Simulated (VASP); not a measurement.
A run of VASP 6.6.1:

POSCAR

```
CaO
1.0
    0.0000000000      2.3975501188      2.3975501188
    2.3975501188      0.0000000000      2.3975501188
    2.3975501188      2.3975501188      0.0000000000
Ca O
1 1
Direct
    0.0000000000      0.0000000000      0.0000000000
    0.5000000000      0.5000000000      0.5000000000
```

INCAR.step1

```
PREC = Accurate ; ENCUT = 660
ISMEAR = 0 ; SIGMA = 0.001
LREAL = F ; LASPH = T
NELM = 120 ; NBANDS = 15
GGA = PE ; ALGO = Normal
EDIFF = 1E-5 ; LWAVE = T
LCHARG = F ; GGA_COMPAT = F
```

Contents of INCAR.step2:

```
PREC = Accurate ; ENCUT = 660
EDIFF = 1E-6 ; ISMEAR = 0
SIGMA = 0.001 ; LREAL = F
LASPH = T ; NELM = 120
ALGO = Normal ; ISIF = 2
LWAVE = F ; LCHARG = F
METAGGA = R2SCAN ; LMIXTAU = T
NBANDS = 15 ; ISTART = 1
GGA_COMPAT = F
```

File KPOINTS:

```
regular mesh
0
Gamma
  6 6 6
```

Potentials or basis: VASP PAW PBE potentials, release 64 (Ca_sv, O).

Command:

```sh
$ cat potpaw_PBE.64/Ca_sv/POTCAR potpaw_PBE.64/O/POTCAR > POTCAR
$ cp INCAR.step1 INCAR
$ mpirun -np 1 vasp_std > vasp.out
$ cp INCAR.step2 INCAR
$ mpirun -np 1 vasp_std > vasp.out
```

Hardware: 1 thread of Intel(R) Xeon(R) Processor (Emerald Rapids) (shared host).

Q: Estimate the wall time of this run.

A: Wall time 62 s on 1 thread of Intel(R) Xeon(R) Processor (Emerald Rapids), with other jobs on the host, peak memory 0.16 GiB. Counts: k points 16.
